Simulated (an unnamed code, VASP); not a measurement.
Ag: VASP beside the unnamed code

```
Ag
1.0
     0.00000    2.06750    2.06750
     2.06750    0.00000    2.06750
     2.06750    2.06750    0.00000
Ag
1
Direct
  0.00000 0.00000 0.00000
```

Alike in both runs: task single point; functional LDA; k mesh 8 × 8 × 8; occupations gaussian, width 0.1 eV; no spin polarisation.

```csv
,VASP,unnamed code
version,VASP 6.6.1,unnamed code
potentials or method,"VASP PAW LDA potentials, release 64 (Ag), cutoff 520 eV","scalar-relativistic, plane waves, PAW"
valence electrons in the cell,11,19
```

|  | VASP | unnamed code | unnamed code less VASP |
| --- | --- | --- | --- |
| gap on the k mesh at the Fermi level (eV) | none | none | - |
| pressure (GPa) | -9.7 | -9.8 | -0.13 |

LDA's correlation is that of Perdew and Zunger in VASP and of Perdew and Wang (1992) in the unnamed code. A gap of «none» marks a metal or a gap that the smearing closes. VASP's potentials hold 11 valence electrons a cell and the unnamed code's 19, so a difference there can come from the potentials and not from the codes.

Run times:

|  | VASP | unnamed code |
| --- | --- | --- |
| wall time | not given | 0.36 s |
| run on | 1 core | 4 threads |
| processor | Intel Xeon 8259CL | Intel Xeon Platinum 8488C (Sapphire Rapids) |
| launch command | `mpirun -np 1 vasp_std > vasp.out` | `dft run input.yaml --threads 4 --pin off --max-ram 10240MiB --backend cpu --events-out ev --progress --plain --runs-dir out` |

Each time is that of a single run on a host shared with other jobs, which can slow it. A time includes anything else that the run computed. The unnamed code was a development build. These times show the scale of the cost.
